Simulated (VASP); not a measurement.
A run of VASP 6.6.1 is set up as follows.

File INCAR:

```
PREC = Accurate
ENCUT = 520
EDIFF = 1E-6
ISMEAR = 0
SIGMA = 0.05
LREAL = Auto
LASPH = True
NELM = 150
ALGO = Normal
ISIF = 2
LWAVE = False
LCHARG = False
ISPIN = 2
MAGMOM = 0 0 0 0 0.87 0 0 0.01 0.04 0.04 0.01 0.01 -0.04 0 -0.04 0 -0.04 0 -0.04 0
LORBIT = 11
LMAXMIX = 4
LDAU = True
LDAUTYPE = 2
LDAUL = -1 2 -1 -1
LDAUU = 0 3.5 0 0
LDAUJ = 0 0 0 0
LDAUPRINT = 1
GGA = PS
NBANDS = 100
```

The input KPOINTS:

```
Automatic mesh
0
Gamma
  3 3 2
```

The input POSCAR:

```
Sr4Ti3MnO12
1.0
    3.9033639000      3.9033639000      0.0000000000
   -3.9033639000      3.9033639000      0.0000000000
    0.0000000000      0.0000000000      7.8067278000
Sr Mn Ti O
4 1 3 12
Direct
    0.5000000000      0.0000000000      0.2472553929
    0.5000000000      0.0000000000      0.7527446071
    0.0000000000      0.5000000000      0.2472553929
    0.0000000000      0.5000000000      0.7527446071
    0.0000000000      1.0000000000      1.0000000000
    0.0000000000      1.0000000000      0.5000000000
    0.5000000000      0.5000000000      1.0000000000
    0.5000000000      0.5000000000      0.5000000000
    0.0000000000      1.0000000000      0.2458926305
    0.0000000000      1.0000000000      0.7541073695
    0.5000000000      0.5000000000      0.2488968831
    0.5000000000      0.5000000000      0.7511031169
    0.2467607490      0.7532392510      1.0000000000
    0.2498828414      0.7501171586      0.5000000000
    0.7532392510      0.2467607490      1.0000000000
    0.7501171586      0.2498828414      0.5000000000
    0.2467607490      0.2467607490      1.0000000000
    0.2498828414      0.2498828414      0.5000000000
    0.7532392510      0.7532392510      1.0000000000
    0.7501171586      0.7501171586      0.5000000000
```

Potentials or basis: VASP PAW PBE potentials, release 64 (Sr_sv, Mn_pv, Ti_sv, O).

Launch:

```sh
$ cat potpaw_PBE.64/Sr_sv/POTCAR potpaw_PBE.64/Mn_pv/POTCAR potpaw_PBE.64/Ti_sv/POTCAR potpaw_PBE.64/O/POTCAR > POTCAR
$ mpirun -np 1 vasp_std > vasp.out
```

**Question.** What does it give for the pressure?

**Answer.** -4.6 GPa.

**Question.** Predict the site moments.

**Answer.** Sr +0.00; Mn +2.92; Ti -0.01, +0.01 (each value once); O -0.01, +0.00 (each value once) μB.

**Question.** Predict the largest force.

**Answer.** 0.009 eV/Å.

**Question.** Estimate the band gap on the k mesh.

**Answer.** 0.98 eV.

Eigenvalues of the final occupation matrices:
```
    site  spin  trace               eigenvalues
site 5 d     1   3.86  0.49 0.49 0.96 0.96 0.96
site 5 d     2   0.97  0.11 0.12 0.12 0.31 0.32
```

Caveat: the cell stands under tension; the PAW data sets were made with another functional, which shifts forces and pressure a little; a cell with one magnetic atom can't hold antiferromagnetic order, which such compounds often take. A k mesh can miss the band edges.

Time and hardware: the PBEsol+U single point behind this (20 atoms in its input) needed 6.2 min (wall time) on one MPI rank of Intel Xeon 6975P-C (Granite Rapids). The host was shared with other jobs, which can slow a run.
